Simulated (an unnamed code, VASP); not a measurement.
# One calculation of Yb, two programs

Contents of INCAR:

```
  PREC = Accurate
  ENCUT = 520
  EDIFF = 1E-6
  ISMEAR = -1
  SIGMA = 0.1
  LREAL = False
  LASPH = True
  NELM = 60
  ALGO = Normal
  ISIF = 2
  LWAVE = False
  LCHARG = True
  GGA = CA
  LELF = True
  LVHAR = True
  NBANDS = 31
```

File KPOINTS:

```
regular mesh
0
Gamma
  6 6 3
```

The input POSCAR:

```
Yb
1.0
    3.9517517072      0.0197769282     -0.1576763267
   -1.9587544847      3.3313591549      0.0548083471
   -0.2595260092     -0.0456636393      6.3011729019
Yb
2
Direct
    0.3306500000      0.6662400000      0.2471300000
    0.6651100000      0.3304200000      0.7477400000
```

Input for the unnamed code:

```yaml
crystal:
  lattice:
    - [3.9517517072438033, 0.019776928152189226, -0.1576763267216944]
    - [-1.9587544847268967, 3.3313591549159414, 0.054808347074971654]
    - [-0.25952600920964725, -0.04566363925699825, 6.301172901941153]
  atoms:
    - { symbol: Yb, position: [0.33065, 0.66624, 0.24713] }
    - { symbol: Yb, position: [0.66511, 0.33042, 0.74774] }
basis:
  ecutwfc: 540.0
  xc_grid: 2
kpoints:
  mp_grid:
    grid: [6, 6, 3]
hamiltonian:
  xc: lda
scf:
  convergence:
    dr2_threshold: 1.0e-09
  occupations:
    method: fermi_dirac
    width: 0.1
output:
  forces: true
  stress: true
```

Alike in both runs: task single point; functional LDA; k mesh 6 × 6 × 3; occupations fermi-dirac, width 0.1 eV; no spin polarisation.

```csv
,VASP,unnamed code
version,VASP 6.6.1,unnamed code
potentials or method,"VASP PAW PBE potentials, release 64 (Yb), cutoff 520 eV","plane waves, PAW"
valence electrons in the cell,48,48
```

VASP gave:

```
pressure (GPa)                                                : -5.6
traceless stress, the component that is largest in VASP (GPa) : 0.91
rms of the force components (eV/Å)                            : 0.003
```

Q: Which values does the unnamed code return?

A: Pressure (GPa): -4.4; traceless stress, the component that is largest in VASP (GPa): 0.61; rms of the force components (eV/Å): 0.003.

VASP's potentials were made for PBE, not for LDA. LDA's correlation is that of Perdew and Zunger in VASP and of Perdew and Wang (1992) in the unnamed code. Atom by atom the forces differ by 0.000 eV/Å (rms over components). The unnamed code's warnings: stress scf threshold loose.

Neither program's run includes spin-orbit coupling.
